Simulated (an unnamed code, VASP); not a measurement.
La: VASP beside the unnamed code

Contents of INCAR:

```
PREC = Accurate ; ENCUT = 520
EDIFF = 1E-6 ; ISMEAR = 1
SIGMA = 1.0 ; LREAL = F
LASPH = T ; NELM = 100
ALGO = Normal ; ISIF = 2
LWAVE = F ; LCHARG = T
GGA = PE ; LELF = T
LVHAR = T ; NBANDS = 30
```

KPOINTS

```
regular mesh
0
Gamma
  10 10 3
```

Contents of POSCAR:

```
La
1.0
    3.7726980145      0.0000000000      0.0000000000
   -1.8863490072      3.2672523214      0.0000000000
    0.0000000000      0.0000000000     12.1127038589
La
4
Direct
    0.0000000000      0.0000000000      0.0000000000
    0.0000000000      1.0000000000      0.5000000000
    0.3333333333      0.6666666667      0.7500000000
    0.6666666667      0.3333333333      0.2500000000
```

Input for the unnamed code:

```yaml
crystal:
  lattice:
    - [3.7726980145, 0.0, 0.0]
    - [-1.8863490072, 3.2672523214, 0.0]
    - [0.0, 0.0, 12.1127038589]
  atoms:
    - { symbol: La, position: [0.0, 0.0, 0.0] }
    - { symbol: La, position: [0.0, 1.0, 0.5] }
    - { symbol: La, position: [0.3333333333, 0.6666666667, 0.75] }
    - { symbol: La, position: [0.6666666667, 0.3333333333, 0.25] }
hamiltonian:
  xc: pbe
  pseudopotentials:
    kind: paw
    paw:
      La: "pseudopotentials/La.paw"
basis:
  ecutwfc: 420
  fft_grid_basis: typed
kpoints:
  mp_grid: { grid: [10, 10, 3], shift: [0, 0, 0] }
magnetization:
  spin_polarized: false
scf:
  occupations: { method: cold, width: 1.0 }
  lower_state_search: "off"
output:
  stress: true
```

Alike in both runs: task single point; functional PBE; k mesh 10 × 10 × 3; no spin polarisation.

```csv
,VASP,unnamed code
version,VASP 6.6.1,unnamed code
potentials or method,"VASP PAW PBE potentials, release 64 (La)","plane waves (420 eV) with PAW, scalar-relativistic"
plane-wave cutoff (eV),520,420
occupations,"methfessel-paxton of order 1, width 1 eV","cold, width 1 eV"
valence electrons in the cell,44,44
```

|  | VASP | unnamed code | unnamed code less VASP |
| --- | --- | --- | --- |
| pressure (GPa) | -0.1 | 0.6 | +0.67 |
| traceless stress, the component that is largest in VASP (GPa) | 0.22 | 0.27 | +0.054 |

Neither program's run includes spin-orbit coupling.

Time and hardware:

- unnamed code: 15 s of wall time on 1 thread of an Intel Xeon Platinum 8259CL (Skylake/Cascade Lake), started by `dft run input.yaml --threads 1 --pin off --max-ram 3584MiB --backend cpu --events-out ev --progress --plain --runs-dir out`.

Each time is that of a single run on a host shared with other jobs, which can slow it. A time includes anything else that the run computed. The unnamed code was a development build.
